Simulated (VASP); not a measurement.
# Fe: single point with b88 exchange, pbe correlation

Crystal: Fe.

```xyz
2
Lattice="2.4503 0.0000 0.0000 -1.2251 2.1220 0.0000 0.0000 0.0000 3.8674" Properties=species:S:1:pos:R:3 pbc="T T T"
Fe    1.2251    0.7073    2.9005
Fe    0.0000    1.4147    0.9668
```

This isn't the form of Fe at room conditions, which is bcc.

```yaml
Program: VASP 6.6.1
Task: single point
Functional: b88 exchange, pbe correlation
Potentials_or_basis: VASP PAW PBE potentials, release 64 (Fe_sv)
Cutoff: 690 eV
k_mesh: 12 × 12 × 7
Occupations: fermi-dirac, width 0.05 eV
Spin: collinear spin, ferromagnetic start
Starting_moments: "[3.0, 3.0] μB"
Dipole_correction: no
Further_INCAR_settings: ALGO = Normal; EDIFF = 1e-06; NBANDS = 27
```

The pressure is 2.0 GPa, the band gap on the k mesh is zero (filled and empty bands overlap) and the net moment is 0.00 μB per cell. The valence electrons inside the program's atomic spheres are Fe 13.82.

Stress tensor (GPa, compression positive):
```
1.49 0.00 0.00
0.00 1.49 0.00
0.00 0.00 3.07
```

Levels at points of the mesh, in eV from the Fermi level:
Spin up:
| k point | band 13 | band 14 | band 15 | band 16 | band 17 | band 18 | band 19 | band 20 |
| --- | --- | --- | --- | --- | --- | --- | --- | --- |
| (0.00, 0.00, 0.00) | -1.57 | -1.23 | -1.23 | -0.89 | -0.89 | 0.47 | 0.72 | 0.72 |
| (0.50, 0.00, 0.00) | -2.03 | -1.58 | -1.11 | 0.82 | 1.05 | 1.10 | 2.70 | 4.86 |
Spin down:
```csv
k point,band 12,band 13,band 14,band 15,band 16,band 17,band 18,band 19,band 20,band 21
"(0.00, 0.00, 0.00)",-1.71,-1.57,-1.23,-1.23,-0.89,-0.89,0.47,0.72,0.72,8.90
"(0.50, 0.00, 0.00)",-2.15,-2.03,-1.58,-1.11,0.82,1.05,1.10,2.70,4.86,11.32
```

It took 49 s on 1 thread of Intel(R) Xeon(R) 6975P-C (Granite Rapids) (shared host), peak memory 0.22 GiB.

Caveat: the moments typed at the start vanished in this run; the PAW data sets were made with another functional, which shifts forces and pressure a little.
